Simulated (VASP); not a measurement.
**MgO: relaxation of cell and atoms with PBE**

The system is MgO.

```
CELL_PARAMETERS angstrom
2.82902 0.00000 0.00000
0.00000 2.82902 0.00000
0.00000 0.00000 5.08179
ATOMIC_POSITIONS crystal
Mg 0.50000 0.50000 0.00000
O 0.00000 0.00000 0.00000
```

The cell was generated, and may not be a known phase.

* Program: VASP 6.6.1
* Task: relaxation of cell and atoms
* Functional: PBE
* Potentials or basis: VASP PAW PBE potentials, release 64 (Mg_sv, O)
* Cutoff: 840 eV
* k mesh: 10 × 10 × 6
* Occupations: gaussian, width 0.02 eV
* Spin: no spin polarisation
* Dipole correction: no
* Further INCAR settings: ALGO = Normal; EDIFF = 1e-07; IBRION = 2; EDIFFG = -0.01; NSW = 100; ISIF = 3

```
Relaxed volume                        : 19.32 Å³/atom
Relaxed cell                          : a = 2.831 Å, b = 2.831 Å, c = 4.821 Å, α = 90.00°, β = 90.00°, γ = 90.00°
Space group after relaxing (to 0.1 Å) : P4/mmm (No. 123)
Energy gained by relaxing             : 0.7 meV/atom
Ionic steps                           : 14
Pressure after relaxing               : -0.1 GPa
Band gap on the k mesh                : 2.20 eV (least direct gap 2.46 eV)
```

The path:
```csv
step,energy change (eV),largest force (eV/Å),pressure (GPa),volume (Å³)
1,0.0000,0.0000,0.05,40.67
2,-0.0001,0.0000,-0.16,40.71
3,-0.0001,0.0000,-0.11,40.70
4,-0.0001,0.0000,-0.12,40.64
5,-0.0002,0.0000,-0.09,40.55
6,-0.0004,0.0000,-0.04,40.37
7,-0.0007,0.0000,0.07,40.01
8,-0.0010,0.0000,0.30,39.30
9,-0.0010,0.0000,0.26,39.28
10,-0.0011,0.0000,0.26,39.23
11,-0.0012,0.0000,0.21,39.13
12,-0.0014,0.0000,0.10,38.92
13,-0.0014,0.0000,-0.13,38.50
14,-0.0014,0.0000,-0.05,38.65
```

Final structure:
```
CELL_PARAMETERS angstrom
2.83129 0.00000 0.00000
0.00000 2.83129 0.00000
0.00000 0.00000 4.82137
ATOMIC_POSITIONS crystal
Mg 0.50000 0.50000 0.00000
O 0.00000 0.00000 0.00000
```

Levels at points of the mesh, in eV from the valence-band top:
```tsv
k point	band 4	band 5	band 6	band 7	band 8	band 9	band 10	band 11	band 12
(0.00, 0.00, 0.00)	-39.32	-16.29	-1.70	-0.25	-0.25	2.20	8.88	10.12	12.24
(0.50, 0.00, 0.00)	-39.31	-15.54	-3.77	-0.76	-0.25	6.92	7.32	8.19	13.47
(0.50, 0.50, 0.00)	-39.38	-15.19	-2.74	-2.74	0.00	8.16	11.90	11.94	11.94
(0.00, 0.00, 0.50)	-39.32	-16.28	-2.17	-0.25	-0.25	4.82	4.91	12.36	14.97
(0.50, 0.00, 0.50)	-39.31	-15.53	-3.72	-0.93	-0.24	5.73	9.12	9.70	9.97
(0.50, 0.50, 0.50)	-39.38	-15.18	-2.72	-2.72	-0.07	9.26	10.02	10.02	10.19
```

It took 6.8 min on 1 thread of Intel(R) Xeon(R) Platinum 8488C (Sapphire Rapids) (shared host), peak memory 0.25 GiB.

A k mesh can miss the band edges.
